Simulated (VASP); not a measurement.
## Ti3C2: single point with PBEsol

The system is Ti3C2, a slab with vacuum.

```
Ti C
1.0
    -3.04209    0.00000    0.00000
    -1.52104   -2.63453    0.00000
     0.00000    0.00000   20.98465
Ti C
6 4
Direct
  0.33333 0.33333 0.42401
  0.66667 0.66667 0.06697
  0.66667 0.66667 0.64710
  0.33333 0.33333 0.29006
  0.00000 0.00000 0.53556
  0.00000 0.00000 0.17852
  0.66667 0.66667 0.47442
  0.33333 0.33333 0.11738
  0.66667 0.66667 0.23966
  0.33333 0.33333 0.59670
```

This cell differs from its parent crystal: the distance across one plane changed.

```json
{"Program": "VASP 6.6.1", "Task": "single point", "Functional": "PBEsol", "Potentials or basis": "VASP PAW PBE potentials, release 64 (Ti_sv, C)", "Cutoff": "520 eV", "k mesh": "15 × 15 × 3", "Occupations": "gaussian, width 0.15 eV", "Spin": "no spin polarisation", "Dipole correction": "no", "Further INCAR settings": "ALGO = Normal; EDIFF = 1e-07; NBANDS = 55"}
```

- Largest force: 0.391 eV/Å
- Band gap on the k mesh: zero (bands 44 and 45 overlap by 0.67 eV)

Forces on the atoms (eV/Å):
```
Ti   0.000  0.000  0.072
Ti   0.000  0.000  0.340
Ti   0.000  0.000 -0.340
Ti   0.000  0.000 -0.072
Ti   0.000  0.000 -0.013
Ti   0.000  0.000  0.013
C    0.000  0.000 -0.069
C    0.000  0.000 -0.391
C    0.000  0.000  0.069
C    0.000  0.000  0.391
```

Levels at points of the mesh, in eV from the Fermi level:
```
           k point  band 41  band 42  band 43  band 44  band 45  band 46  band 47  band 48
(0.00, 0.00, 0.00)    -1.75    -0.52    -0.46     0.40     0.48     0.48     0.55     0.55
```

It took 8 min on 1 thread of Intel(R) Xeon(R) 6975P-C (Granite Rapids) (shared host), peak memory 0.51 GiB.

Caveat: the cell differs from its parent crystal (the distance across one plane changed); there is no dipole correction, which matters where the two faces differ; the PAW data sets were made with another functional, which shifts forces and pressure a little.
